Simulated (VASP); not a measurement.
# Si12N16O (a cell with a defect) (O interstitial hop between voids) in VASP: a series of runs

The runs below take Si12N16O (a cell with a defect) (O interstitial hop between voids) through single point, with PBE.

All numbers are computed with VASP 6.6.1; they aren't measurements. Logs are shortened: lines on timing, memory, paths and dates and some standing lists are left out, and cuts for length are marked.

## Step 1: The cell of the first run

The cell holds a defect, 29 atoms: a = 7.663 Å, b = 7.663 Å, c = 5.852 Å, α = 90.00°, β = 90.00°, γ = 120.00°.

## Step 2: Single point, PBE

INCAR reads:

```
ALGO = Normal ; EDIFF = 1E-6
ENCUT = 520 ; GGA = PE
GGA_COMPAT = False ; ISIF = 2
ISMEAR = -1 ; LASPH = True
LCHARG = False ; LREAL = False
LWAVE = False ; NBANDS = 87
NELECT = 136.0 ; NELM = 120
PREC = Accurate ; SIGMA = 0.01
```

KPOINTS reads:

```
k-points
0
Gamma
  1 1 1
```

POSCAR reads:

```
Si12N16O
1.0
    7.6633883300      0.0000000000      0.0000000000
   -3.8316941700      6.6366889800      0.0000000000
    0.0000000000      0.0000000000      5.8522780000
Si N O
12 16 1
Direct
    0.2389917762      0.8131256439      0.3773885998
    0.4400355222      0.2682977921      0.1619765842
    0.9150068421      0.7059832115      0.1196857019
    0.1715610267      0.3982300524      0.3779377876
    0.6031831770      0.7744271301      0.3790170255
    0.7736365162      0.1782070854      0.1343957003
    0.2394925474      0.8311778685      0.8543468031
    0.3109748144      0.1761932800      0.6582506846
    0.8146022163      0.5805304440      0.6241366183
    0.1226469486      0.4399597463      0.8790009634
    0.6041578738      0.7819492545      0.8705435729
    0.7432858869      0.1803894990      0.6230269649
    0.3403615709      0.6545477742      0.3626083723
    0.6781082835      0.3278868434      0.1646329857
    0.9754640588      0.6870227027      0.3910480671
    0.2490189965      0.9302212321      0.1241461872
    0.7040182895      0.7368389591      0.1211447918
    0.3143699110      0.2879571434      0.3941593342
    0.0355169370      0.3255852439      0.1239377213
    0.7144649527      0.0318922584      0.3786349521
    0.3417431012      0.6695691200      0.8763216648
    0.6429207250      0.3333666843      0.6317613415
    0.9834676988      0.6275905067      0.8664723378
    0.3562637585      0.9659634525      0.6066726495
    0.6622727689      0.6952656685      0.6281060127
    0.3320524858      0.2403861330      0.9230099800
    0.0179635726      0.3588973368      0.6113364744
    0.6991457810      0.0414183941      0.8779242886
    0.0728559716     -0.0090394473     -0.2867483397
```

Potentials or basis: VASP PAW PBE potentials, release 64 (Si, N, O).

On the command line:

```console
$ cat potpaw_PBE.64/Si/POTCAR potpaw_PBE.64/N/POTCAR potpaw_PBE.64/O/POTCAR > POTCAR
$ mpirun -np 1 vasp_gam > vasp.out
```

OUTCAR:

```text
EDIFF = 1E-6
   ENCUT = 520
   GGA = PE
   ISIF = 2
   ISMEAR = -1
   LASPH = True
   LREAL = False
   NELECT = 136.0
   NELM = 120
   PREC = Accurate

 ion  position               nearest neighbor table
   1  0.239  0.813  0.377-  24 1.71  16 1.71  13 1.74  15 1.75   3 2.66   7 2.79   5 2.95   4 2.96
                             8 3.04   7 3.06
   2  0.440  0.268  0.162-  26 1.58  14 1.64  18 1.72  16 2.26   6 2.97   4 2.98   8 3.04   8 3.08

   3  0.915  0.706  0.120-  15 1.68  17 1.75  23 1.77  16 2.26   1 2.66   7 2.67   9 3.03   9 3.08
                            11 3.09   5 3.09
   4  0.172  0.398  0.378-  18 1.69  27 1.73  13 1.73  19 1.74   8 2.92   1 2.96   2 2.98  10 2.98
                            10 2.99   6 3.01   5 3.12
   5  0.603  0.774  0.379-  20 1.71  25 1.72  13 1.75  17 1.78  11 2.88   1 2.95  11 2.98   6 3.05
                             9 3.05  12 3.09   3 3.09   4 3.12
   6  0.774  0.178  0.134-  14 1.65  20 1.73  19 1.74  28 1.75  10 2.84  12 2.87   2 2.97  12 3.00
                             4 3.01   5 3.05  11 3.06
   7  0.239  0.831  0.854-  16 1.74  24 1.74  21 1.77  23 1.80  29 2.32  10 2.67   3 2.67   8 2.68
                             1 2.79  11 3.00   1 3.06   9 3.14
   8  0.311  0.176  0.658-  26 1.61  29 1.69  18 1.76  24 1.83  22 2.21   7 2.68   4 2.92   1 3.04
                             2 3.04   2 3.08
   9  0.815  0.581  0.624-  22 1.68  15 1.74  25 1.78  23 1.83  12 2.83   3 3.03   5 3.05   3 3.08
                            11 3.09   7 3.14
  10  0.123  0.440  0.879-  19 1.64  21 1.72  27 1.73  23 2.18   7 2.67   6 2.84  12 2.98   4 2.98
                             4 2.99
  11  0.604  0.782  0.871-  25 1.72  28 1.74  21 1.75  17 1.77   5 2.88   5 2.98   7 3.00  12 3.05
                             6 3.06   3 3.09   9 3.09
  12  0.743  0.180  0.623-  22 1.69  28 1.76  20 1.77  27 1.85   9 2.83   6 2.87  10 2.98   6 3.00
                            11 3.05   5 3.09
  13  0.340  0.655  0.363-   4 1.73   1 1.74   5 1.75
  14  0.678  0.328  0.165-   2 1.64   6 1.65
  15  0.975  0.687  0.391-   3 1.68   9 1.74   1 1.75
  16  0.249  0.930  0.124-   1 1.71   7 1.74   3 2.26   2 2.26
  17  0.704  0.737  0.121-   3 1.75  11 1.77   5 1.78
  18  0.314  0.288  0.394-   4 1.69   2 1.72   8 1.76
  19  0.036  0.326  0.124-  10 1.64   4 1.74   6 1.74
  20  0.714  0.032  0.379-   5 1.71   6 1.73  12 1.77
  21  0.342  0.670  0.876-  10 1.72  11 1.75   7 1.77
  22  0.643  0.333  0.632-   9 1.68  12 1.69   8 2.21
  23  0.983  0.628  0.866-   3 1.77   7 1.80   9 1.83  10 2.18
  24  0.356  0.966  0.607-   1 1.71   7 1.74   8 1.83
  25  0.662  0.695  0.628-  11 1.72   5 1.72   9 1.78
  26  0.332  0.240  0.923-   2 1.58   8 1.61
  27  0.018  0.359  0.611-  10 1.73   4 1.73  12 1.85
  28  0.699  0.041  0.878-  11 1.74   6 1.75  12 1.76
  29  0.073  0.991  0.713-   8 1.69   7 2.32

  LATTYP: Found a hexagonal cell.
 ALAT       =     7.6633883300
 C/A-ratio  =     0.7636671597

  Lattice vectors:

 A1 = (   7.6633883300,   0.0000000000,   0.0000000000)
 A2 = (  -3.8316941700,   6.6366889800,   0.0000000000)
 A3 = (   0.0000000000,   0.0000000000,   5.8522780000)

Analysis of symmetry for initial positions (statically):
=====================================================================
 Subroutine PRICEL returns:
 Original cell was already a primitive cell.

 Routine SETGRP: Setting up the symmetry group for a
 hexagonal supercell.

 Subroutine GETGRP returns: Found  1 space group operations
 (whereof  1 operations were pure point group operations)
 out of a pool of 24 trial point group operations.

The static configuration has the point symmetry C_1 .

Analysis of symmetry for dynamics (positions and initial velocities):
=====================================================================
 Subroutine PRICEL returns:
 Original cell was already a primitive cell.

 Routine SETGRP: Setting up the symmetry group for a
 hexagonal supercell.

 Subroutine GETGRP returns: Found  1 space group operations
 (whereof  1 operations were pure point group operations)
[... 44 lines left out ...]
   NFREE  =      0    steps in history (QN), initial steepest desc. (CG)
   ISIF   =      2    stress and relaxation
   ISYM   =      2    0-nonsym 1-usesym 2-fastsym
   POTIM  = 0.5000    time-step for ionic-motion
   TEBEG  =    0.0;   TEEND  =   0.0 temperature during run
   PSTRESS=    0.0 pullay stress
   NELECT =     136.0000    total number of electrons
   NUPDOWN=      -1.0000    fix difference up-down
   EMIN   =  10.00;   EMAX   =-10.00  energy-range for DOS
   EFERMI =   0.00;   METHOD = LEGACY
   ISMEAR =    -1;   SIGMA  =   0.01  broadening in eV -4-tet -1-fermi 0-gaus
   EFERMI_NEDOS =   21; number of points for ismear=-14 and -15
   IALGO  =     38    algorithm
   IMIX   =      4    mixing-type and parameters
     AMIX     =   0.40;   BMIX     =  1.00
     AMIX_MAG =   1.60;   BMIX_MAG =  1.00
  volume/ion in A,a.u.               =      10.26        69.26
  Fermi-wavevector in a.u.,A,eV,Ry     =   1.260923  2.382800 21.632283  1.589928
  Thomas-Fermi vector in A             =   2.394409
   LORBIT       =      0    0 simple, 1 ext, 2 COOP (PROOUT), +10 PAW based schemes
   GGA     = PE    functional components
[... 5 lines left out ...]
 non-spin polarized calculation
  energy-cutoff  :      520.00
  volume of cell :      297.64
 maximum number of plane-waves:      3980
 NGX is ok and might be reduce to    60
   NGX = 29   NGY = 29   NGZ = 21

 number of electron     135.9999998 magnetization

 Free energy of the ion-electron system (eV)
  ---------------------------------------------------
  ext. energy  EPLUGINS =         0.00000000
  ---------------------------------------------------
  free energy    TOTEN  =      -206.19555744 eV

  energy without entropy =     -206.19555744  energy(sigma->0) =     -206.19555744

 E-fermi :   8.2987     XC(G=0): -11.0297

 val. band max:        8.0256670247   @ k =   0.0000   0.0000   0.0000
 cond. band min:      10.0169254334   @ k =   0.0000   0.0000   0.0000
 fundamental gap:      1.9912584087
 Fermi energy:         8.2986515751

 k-point     1 :       0.0000    0.0000    0.0000
  band No.  band energies     occupation
      1     -11.7871      2.00000
      2     -10.4915      2.00000
      3     -10.2741      2.00000
      4      -9.9750      2.00000
      5      -9.5581      2.00000
      6      -9.3517      2.00000
[... 72 lines left out ...]
     79      12.3710      0.00000
     80      13.0859      0.00000
 [bands above 80 left out]

------------------------ aborting loop because EDIFF is reached ----------------------------------------

  FORCE on cell =-STRESS in cart. coord.  units (eV):
  Direction    XX          YY          ZZ          XY          YZ          ZX
  --------------------------------------------------------------------------------------
  -------------------------------------------------------------------------------------
  Total       19.0278702     26.2746764     52.8214899     -6.2475564      1.4084776      2.1588387
  in kB      102.4244207    141.4329865    284.3308491    -33.6297407      7.5816419     11.6207331
  external PRESSURE =     176.0627521 kB  Pullay stress =       0.0000000 kB

 VOLUME and BASIS-vectors are now :
 -----------------------------------------------------------------------------
  energy-cutoff  :      520.00
  volume of cell :      297.64
      direct lattice vectors                 reciprocal lattice vectors
     7.663388330  0.000000000  0.000000000     0.130490582  0.075338772  0.000000000
    -3.831694170  6.636688980  0.000000000     0.000000000  0.150677545  0.000000000
     0.000000000  0.000000000  5.852278000     0.000000000  0.000000000  0.170873632

 POSITION                                       TOTAL-FORCE (eV/Angst)
 -----------------------------------------------------------------------------------
     -1.28416      5.39646      2.20858        -0.121672      0.455426     -0.201615
      2.34413      1.78061      0.94793         0.286738     -1.650641     -0.384055
      4.30694      4.68539      0.70043         0.171635     -0.474178      0.164247
     -0.21116      2.64293      2.21180        -0.116280      0.433594     -0.522527
      1.65506      5.13963      2.21811         0.400627     -0.137867     -0.004219
      5.24584      1.18270      0.78652        -0.597048     -0.494876     -0.205245
[... 21 lines left out ...]
      5.19912      0.27488      5.13786         0.201922      0.042494      0.068358
     -3.23873      6.57670      4.17415        -0.600227     -0.961716     -0.217707
 -----------------------------------------------------------------------------------
    total drift:                               -0.000098      0.000046      0.000171

  FREE ENERGIE OF THE ION-ELECTRON SYSTEM (eV)
  ---------------------------------------------------
  free  energy   TOTEN  =      -206.1955574359 eV

  energy  without entropy=     -206.1955574359  energy(sigma->0) =     -206.19555744
```

Wall time 47 s (1 thread of Intel Xeon 6975P-C, shared host); peak memory 0.4 GiB.

What came out:

```
Free energy   : -206.1956 eV
Largest force : 4.491 eV/Å
```

Forces on the atoms (eV/Å):
```
Si  -0.122  0.455 -0.202
Si   0.287 -1.651 -0.384
Si   0.172 -0.474  0.164
Si  -0.116  0.434 -0.523
Si   0.401 -0.138 -0.004
Si  -0.597 -0.495 -0.205
Si  -0.920  1.439  0.064
Si   1.187 -1.587 -0.571
Si  -0.411 -0.201  0.148
Si   0.996  1.421 -1.749
Si  -0.021 -0.363  0.061
Si  -0.461 -0.210 -0.053
N    0.095  0.318  0.032
N    0.190  0.557  0.300
N    0.281 -0.183  0.040
N   -0.316 -1.252  0.260
N    0.109  0.044 -0.304
N    0.104  0.212  0.676
N   -0.494 -0.571  1.334
N    0.158  0.122  0.049
N    0.109  0.014  0.109
N    0.518  0.214 -0.101
N   -0.438  0.013  0.258
N    0.885 -0.623  0.010
N    0.026  0.115  0.035
N   -1.607  4.192 -0.110
N    0.384 -0.883  0.817
N    0.202  0.042  0.068
O   -0.600 -0.962 -0.218
```

Levels at points of the mesh, in eV from the Fermi level:
```csv
k point,band 66,band 67,band 68,band 69,band 70,band 71
"(0.00, 0.00, 0.00)",-1.04,-0.71,-0.27,1.72,2.18,2.32
```

Caveat: the k points lie up to 1.07 Å⁻¹ apart; the cell carries a net charge on a neutralising background, which shifts energy and pressure; the cell is charged against a uniform background, so pressure and absolute levels hang on convention.

## Step 3: Single point, PBE

INCAR reads:

```
SYSTEM = Si12N16O
PREC = Accurate
ENCUT = 520
EDIFF = 1E-6
ISMEAR = -1
SIGMA = 0.01
LREAL = .False.
LASPH = .True.
NELM = 120
ALGO = Normal
ISIF = 2
LWAVE = .False.
LCHARG = .False.
GGA = PE
NELECT = 136.0
NBANDS = 87
GGA_COMPAT = .False.
```

KPOINTS reads:

```
Automatic mesh
0
Gamma
  1 1 1
  0 0 0
```

POSCAR reads:

```
Si12N16O
1.0
    7.6633883300      0.0000000000      0.0000000000
   -3.8316941700      6.6366889800      0.0000000000
    0.0000000000      0.0000000000      5.8522780000
Si N O
12 16 1
Direct
    0.2310206459      0.8208642919      0.3758857662
    0.4200052001      0.2362881558      0.1387974050
    0.8258909187      0.5962735352      0.1280443274
    0.1713681862      0.3997615389      0.3691442888
    0.5974557787      0.7707887194      0.3769685924
    0.7744801777      0.1681131967      0.1242493949
    0.2283928623      0.8110713062      0.8748618914
    0.3636985842      0.2085449543      0.6539178419
    0.8165476915      0.5810085438      0.6271564680
    0.1717771353      0.3624866266      0.8599391553
    0.5850020187      0.7553509009      0.8754804539
    0.7622749320      0.1789390769      0.6232342346
    0.3348543184      0.6620013403      0.3633868726
    0.6810857457      0.3325219860      0.1450481334
    0.9666200181      0.6761932062      0.3773913338
    0.2970370353      0.9649614468      0.1233408597
    0.6839671314      0.7176691592      0.1298957432
    0.3236228482      0.2872263573      0.3829071346
    0.0355839717      0.3072648132      0.1176560649
    0.7023331046      0.0309746322      0.3767758469
    0.3243255229      0.6483746659      0.8761762514
    0.6475904030      0.3232391945      0.6267453460
    0.9620005032      0.6634745147      0.8773660445
    0.3106164508      0.9519203053      0.6274842036
    0.6699612379      0.7018561536      0.6231558036
    0.4102587357      0.3666915848      0.9065252881
    0.0204916917      0.3652720517      0.6089958474
    0.6955253308      0.0277056828      0.8726659943
    0.1162163208      0.1260783807     -0.2513240143
```

Potentials or basis: VASP PAW PBE potentials, release 64 (Si, N, O).

On the command line:

```console
$ cat potpaw_PBE.64/Si/POTCAR potpaw_PBE.64/N/POTCAR potpaw_PBE.64/O/POTCAR > POTCAR
$ mpirun -np 1 vasp_gam > vasp.out
```

Run time: 52 s. Hardware: 1 thread of Intel Xeon 6975P-C, shared host; peak memory 0.4 GiB.

The run converged. Its results:

| Quantity | Value |
| --- | --- |
| Free energy | -213.1141 eV |
| Largest force | 0.076 eV/Å |

Forces on the atoms (eV/Å):
```
Si  -0.005  0.007  0.002
Si   0.004 -0.009  0.013
Si  -0.006  0.006 -0.004
Si   0.006 -0.001 -0.012
Si   0.011 -0.003 -0.001
Si   0.003  0.002  0.004
Si  -0.013  0.008  0.001
Si   0.066  0.016 -0.036
Si  -0.007  0.027  0.002
Si  -0.030  0.057  0.038
Si   0.022  0.002 -0.003
Si   0.005 -0.017 -0.003
N    0.002 -0.001  0.003
N   -0.001 -0.006 -0.001
N    0.004 -0.001  0.000
N    0.005  0.001  0.003
N   -0.007 -0.011  0.001
N   -0.003  0.000  0.004
N   -0.004  0.006  0.001
N    0.000  0.001 -0.001
N   -0.005 -0.005  0.000
N   -0.003 -0.008 -0.001
N    0.001 -0.003  0.001
N   -0.007  0.000  0.001
N   -0.004  0.000 -0.005
N   -0.015 -0.007 -0.013
N    0.008 -0.012 -0.003
N    0.000  0.007  0.000
O   -0.028 -0.056  0.007
```

Levels at points of the mesh, in eV from the Fermi level:
| k point | band 64 | band 65 | band 66 | band 67 | band 68 | band 69 | band 70 | band 71 | band 72 | band 73 |
| --- | --- | --- | --- | --- | --- | --- | --- | --- | --- | --- |
| (0.00, 0.00, 0.00) | -1.06 | -1.00 | -0.73 | -0.46 | -0.24 | 3.49 | 3.70 | 3.88 | 3.95 | 4.16 |

Caveat: the k points lie up to 1.07 Å⁻¹ apart; the cell carries a net charge on a neutralising background, which shifts energy and pressure; the cell is charged against a uniform background, so pressure and absolute levels hang on convention.

## Step 4: Single point, PBE

INCAR reads:

```
ALGO = Normal ; EDIFF = 1E-6
ENCUT = 520 ; GGA = PE
GGA_COMPAT = False ; ISIF = 2
ISMEAR = -1 ; LASPH = True
LCHARG = False ; LREAL = False
LWAVE = False ; NBANDS = 87
NELM = 120 ; PREC = Accurate
SIGMA = 0.01
```

KPOINTS reads:

```
k-points
0
Gamma
  1 1 1
```

POSCAR reads:

```
Si12N16O
1.0
    7.6633883300      0.0000000000      0.0000000000
   -3.8316941700      6.6366889800      0.0000000000
    0.0000000000      0.0000000000      5.8522780000
Si N O
12 16 1
Direct
    0.2303934289      0.8225559022      0.3719986065
    0.4043472748      0.2256283488      0.1221534984
    0.8264711846      0.5923888101      0.1237111956
    0.1870016873      0.4133780236      0.3680237251
    0.6006005097      0.7681360999      0.3737904708
    0.7774312796      0.1802318293      0.1426883475
    0.2264411682      0.8189541238      0.8719365971
    0.4120633278      0.2264899767      0.6224506460
    0.8238948616      0.5847768334      0.6234093633
    0.1760824900      0.4011636651      0.8672722758
    0.5836731161      0.7482023762      0.8754529629
    0.7964467885      0.1763831298      0.6259182321
    0.3434131258      0.6737676763      0.3620720729
    0.6672392806      0.3296826585      0.1283583476
    0.9668188131      0.6719413198      0.3732527383
    0.2966501641      0.9636014061      0.1202578295
    0.6723062053      0.6990321546      0.1231059821
    0.3301296651      0.2909310904      0.3736118000
    0.0381461467      0.3290842597      0.1213374521
    0.7213904165      0.0317397430      0.3813267553
    0.3308511801      0.6626563717      0.8771498429
    0.6733002264      0.3220239064      0.6247917983
    0.9646359727      0.6639389187      0.8734921303
    0.2978189946      0.9618785754      0.6235205271
    0.6537615438      0.6787584183      0.6230555017
    0.3367396594      0.2975273182      0.8704640698
    0.0498995963      0.3717254707      0.6128975370
    0.6991382394      0.0218961689      0.8910841100
   -0.1093421912      0.0437917748     -0.2104699358
```

On the command line:

```console
$ cat potpaw_PBE.64/Si/POTCAR potpaw_PBE.64/N/POTCAR potpaw_PBE.64/O/POTCAR > POTCAR
$ mpirun -np 1 vasp_gam > vasp.out
```

Wall time 55 s (1 thread of Intel Xeon 6975P-C, shared host); peak memory 0.4 GiB.

It converged, with:

```yaml
Free_energy: -228.1780 eV
Pressure: 2.7 GPa
Largest_force: 0.190 eV/Å
Band_gap_on_the_k_mesh: 3.57 eV
```

Forces on the atoms (eV/Å):
```
Si  -0.006  0.005 -0.002
Si  -0.005 -0.006 -0.002
Si  -0.003  0.008 -0.002
Si   0.005 -0.006 -0.006
Si   0.005  0.008 -0.001
Si   0.002 -0.004 -0.002
Si  -0.004  0.001  0.003
Si  -0.013 -0.007 -0.001
Si   0.001  0.013  0.002
Si   0.006  0.001  0.007
Si   0.002  0.004  0.003
Si  -0.049  0.031 -0.043
N   -0.002 -0.003  0.001
N   -0.001  0.001  0.000
N    0.001 -0.004 -0.002
N    0.001 -0.001 -0.001
N   -0.001  0.000  0.004
N   -0.001  0.004  0.001
N    0.002  0.003  0.000
N    0.000 -0.008 -0.004
N   -0.007 -0.002 -0.001
N   -0.001 -0.001 -0.001
N    0.001 -0.004  0.002
N    0.004 -0.001  0.001
N    0.001  0.008 -0.001
N    0.001  0.002  0.001
N    0.004 -0.016  0.001
N   -0.133 -0.023  0.066
O    0.189 -0.005 -0.023
```

Stress tensor (GPa, compression positive):
```
-5.24  2.09 -0.62
 2.09 -0.89 -0.37
-0.62 -0.37 14.12
```

Levels at points of the mesh, in eV from the valence-band top:
```
           k point  band 64  band 65  band 66  band 67  band 68  band 69  band 70  band 71
(0.00, 0.00, 0.00)    -0.66    -0.45    -0.25     0.00     3.57     4.29     4.42     4.66
```

Caveat: the k points lie up to 1.07 Å⁻¹ apart.
